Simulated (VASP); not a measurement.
Runs of VASP 6.6.1 on Pb. The structure is that of space group P6_3/mmc (No. 194), or close to it. The cells are those of the table. This isn't the form of Pb at room conditions, which is fcc.

| task | cell | gap on the mesh (eV) | pressure (GPa) |
| --- | --- | --- | --- |
| relaxation of cell and atoms | relaxed to 10 GPa from a = 3.500, b = 3.500, c = 5.715 Å, angles 90.0, 90.0, 120.0°, 2 atoms | none | 10.0 |
| relaxation of cell and atoms | relaxed to 20 GPa from a = 3.500, b = 3.500, c = 5.715 Å, angles 90.0, 90.0, 120.0°, 2 atoms | none | 20.1 |
| single point | a = 3.515, b = 3.515, c = 5.557 Å, angles 90.0, 90.0, 120.0°, 2 atoms | none | -0.1 |
| relaxation of cell and atoms | relaxed to 5 GPa from a = 3.500, b = 3.500, c = 5.715 Å, angles 90.0, 90.0, 120.0°, 2 atoms | none | 5.0 |
| single point | a = 3.419, b = 3.419, c = 5.408 Å, angles 90.0, 90.0, 120.0°, 2 atoms | none | (a) |

Alike in all rows: level PBEsol; potentials or basis VASP PAW PBE potentials, release 64 (Pb_d); no spin polarisation; k mesh 7 × 7 × 4; cutoff (eV) 500; smearing methfessel-paxton 0.1 eV.

Fill in the values left out.

(a) 4.9.

Caveats: the PAW data sets were made with another functional, which shifts forces and pressure a little; spin-orbit coupling is left out, which moves the levels of the heavy elements; the cell is relaxed towards a set pressure, so the run minimises the enthalpy, not the energy (at least some runs); the cell stands under pressure (at least some runs).

A k mesh can miss the band edges, and the runs leave out spin-orbit coupling on Pb.

A gap of «none» marks levels without a gap at the run's occupations.

Wall time of the runs with 2 atoms in the input: PBEsol single point (2 runs), 15 to 24 s each; PBEsol cell relaxation (3 runs), 59 s to 2.5 min each. They ran on one MPI rank of Intel Xeon 8481C. Launch command: `mpirun -np 1 vasp_std > vasp.out`. This isn't a like-for-like benchmark. The hosts were shared, so the times are rough.
